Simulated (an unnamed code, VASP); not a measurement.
**Two plane-wave programs on CsCl**

The input INCAR:

```
SYSTEM = CsCl
  PREC = Accurate
  ENCUT = 400
  EDIFF = 1E-8
  ISMEAR = -1
  SIGMA = 0.02
  LREAL = .FALSE.
  LASPH = .TRUE.
  NELM = 120
  ALGO = Normal
  ISIF = 2
  LWAVE = .FALSE.
  LCHARG = .FALSE.
  GGA = PE
  LEFG = .TRUE.
  NBANDS = 15
  GGA_COMPAT = .FALSE.
```

KPOINTS

```
Automatic mesh
0
G
  6 6 6
  0 0 0
```

The input POSCAR:

```
CsCl
1.0
    0.0000000000      3.5675512124      3.5675512124
    3.5675512124      0.0000000000      3.5675512124
    3.5675512124      3.5675512124      0.0000000000
Cs Cl
1 1
Direct
    0.0000000000      0.0000000000      0.0000000000
    0.5000000000      0.5000000000      0.5000000000
```

Input for the unnamed code:

```yaml
crystal:
  lattice:
    - [0.0, 3.5675512124, 3.5675512124]
    - [3.5675512124, 0.0, 3.5675512124]
    - [3.5675512124, 3.5675512124, 0.0]
  atoms:
    - { symbol: Cs, position: [0.0, 0.0, 0.0] }
    - { symbol: Cl, position: [0.5, 0.5, 0.5] }
kpoints:
  mp_grid: { grid: [6, 6, 6] }
scf:
  occupations: { method: fermi_dirac, width: 0.02 }
hamiltonian:
  xc: pbe
  pseudopotentials: { kind: paw }
output:
  forces: true
  stress: true
  eigenvalues: true
  efg: { contact_densities: true }
```

Change from the starting cell: volume scaled by 1.05, PAW files.

Alike in both runs: task electric field gradients; functional PBE; k mesh 6 × 6 × 6; occupations fermi-dirac, width 0.02 eV; no spin polarisation.

```csv
,VASP,unnamed code
version,VASP 6.6.1,unnamed code
potentials or method,"VASP PAW PBE potentials, release 64 (Cs_sv, Cl)","PAW with the unnamed code's default frozen-core files, scalar-relativistic"
plane-wave cutoff (eV),400,420
valence electrons in the cell,16,16
```

The unnamed code gave:

| Property | Result |
| --- | --- |
| gap on the k mesh at the Fermi level (eV) | 4.77 |
| pressure (GPa) | -0.3 |

Task: What did VASP give for the same quantities?

Result: gap on the k mesh at the Fermi level (eV): 4.76; pressure (GPa): -0.3.

Spin-orbit coupling is off throughout.
